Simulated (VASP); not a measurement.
Here is a VASP 6.6.1 calculation.

File INCAR:

```
SYSTEM = CoSi4Ru3
PREC = Accurate
ENCUT = 600
EDIFF = 1E-6
ISMEAR = 0
SIGMA = 0.1
LREAL = .False.
LASPH = .True.
NELM = 200
ALGO = Normal
ISIF = 2
LWAVE = .False.
LCHARG = .True.
ISPIN = 2
MAGMOM = 3 0 0 0 0 0 0 0
LORBIT = 11
LMAXMIX = 4
GGA = PE
LELF = .True.
LVHAR = .True.
NBANDS = 48
GGA_COMPAT = .False.
```

The input KPOINTS:

```
regular mesh
0
Gamma
  4 4 4
  0 0 0
```

File POSCAR:

```
CoSi4Ru3
1.0
   -3.0307800600      3.0307800600      3.0307800600
    3.0307800600     -3.0307800600      3.0307800600
    3.0307800600      3.0307800600     -3.0307800600
Co Si Ru
1 4 3
Direct
    0.0000000000      0.0000000000      0.0000000000
    0.5000000000      0.5000000000      0.5000000000
    0.0000000000      0.5000000000      0.0000000000
    0.5000000000      0.0000000000      0.0000000000
    0.0000000000      0.0000000000      0.5000000000
    0.5000000000      0.0000000000      0.5000000000
    0.0000000000      0.5000000000      0.5000000000
    0.5000000000      0.5000000000      0.0000000000
```

Potentials or basis: VASP PAW PBE potentials, release 64 (Co, Si, Ru_pv).

Run with:

```bash
$ cat potpaw_PBE.64/Co/POTCAR potpaw_PBE.64/Si/POTCAR potpaw_PBE.64/Ru_pv/POTCAR > POTCAR
$ mpirun -np 1 vasp_std > vasp.out
```

Question: What does it give for the site moments?

Answer: Co +0.88; Si -0.00; Ru +0.06 μB.

Question: Predict the net moment.

Answer: 0.93 μB per cell.

Question: Estimate the pressure.

Answer: -22.3 GPa.

Caveat: the k points lie up to 0.37 Å⁻¹ apart.

The PBE single point behind this (8 atoms in its input) took 5.1 min (wall time) on one MPI rank of virtual AMD Turin. The host was shared with other jobs.
